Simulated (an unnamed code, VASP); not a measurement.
# Two plane-wave programs on Ir

Contents of INCAR:

```
SYSTEM = Ir
PREC = Accurate
ENCUT = 560
EDIFF = 1E-7
ISMEAR = 0
SIGMA = 0.1
LREAL = .False.
LASPH = .True.
NELM = 120
ALGO = Normal
ISIF = 3
LWAVE = .False.
LCHARG = .False.
GGA = CA
IBRION = 2
NSW = 80
EDIFFG = -0.01
GGA_COMPAT = .False.
NELMIN = 4
```

File KPOINTS:

```
regular mesh
0
Gamma
  18 18 10
  0 0 0
```

Contents of POSCAR:

```
Ir
1.0
    2.7513800000      0.0000000000      0.0000000000
   -1.3756900000      2.3827600000      0.0000000000
    0.0000000000      0.0000000000      4.4622900000
Ir
2
Direct
    0.6666666667      0.3333333333      0.7500000000
    0.3333333333      0.6666666667      0.2500000000
```

Input for the unnamed code:

```yaml
crystal:
  lattice:
    - [2.75138, 0.0, 0.0]
    - [-1.37569, 2.38276, 0.0]
    - [0.0, 0.0, 4.46229]
  atoms:
    - { symbol: Ir, position: [0.6666666666666666, 0.3333333333333333, 0.75] }
    - { symbol: Ir, position: [0.3333333333333333, 0.6666666666666666, 0.25] }
basis:
  ecutwfc: 470.0
kpoints:
  mp_grid:
    grid: [18, 18, 10]
hamiltonian:
  xc: lda
  pseudopotentials:
    kind: paw
scf:
  occupations:
    method: gaussian
relax:
  cell: {}
```

Alike in both runs: task relaxation of cell and atoms; functional LDA; k mesh 18 × 18 × 10; no spin polarisation.

|  | VASP | unnamed code |
| --- | --- | --- |
| version | VASP 6.6.1 | unnamed code |
| potentials or method | VASP PAW LDA potentials, release 64 (Ir_sv_GW), cutoff 560 eV | plane waves, PAW |
| occupations | gaussian, width 0.1 eV | gaussian |
| valence electrons in the cell | 34 | 34 |

VASP gave:

```
relaxed volume (Å³/atom)                                                      : 13.90
relaxed length of the cell vector where the two differ most in proportion (Å) : 2.706
```

What did the unnamed code give for the same quantities?

Relaxed volume (Å³/atom): 13.90; relaxed length of the cell vector where the two differ most in proportion (Å): 2.705.

LDA's correlation is that of Perdew and Zunger in VASP and of Perdew and Wang (1992) in the unnamed code.

Spin-orbit coupling is off throughout.

Cost of the runs:

- unnamed code: 39 s of wall time on 1 thread of an Arm Neoverse V1.

Each run was timed once on a host shared with other jobs, which can slow it. The unnamed code's time covers its whole relaxation, of 6 steps. The unnamed code was a development build. These times show the scale of the cost.
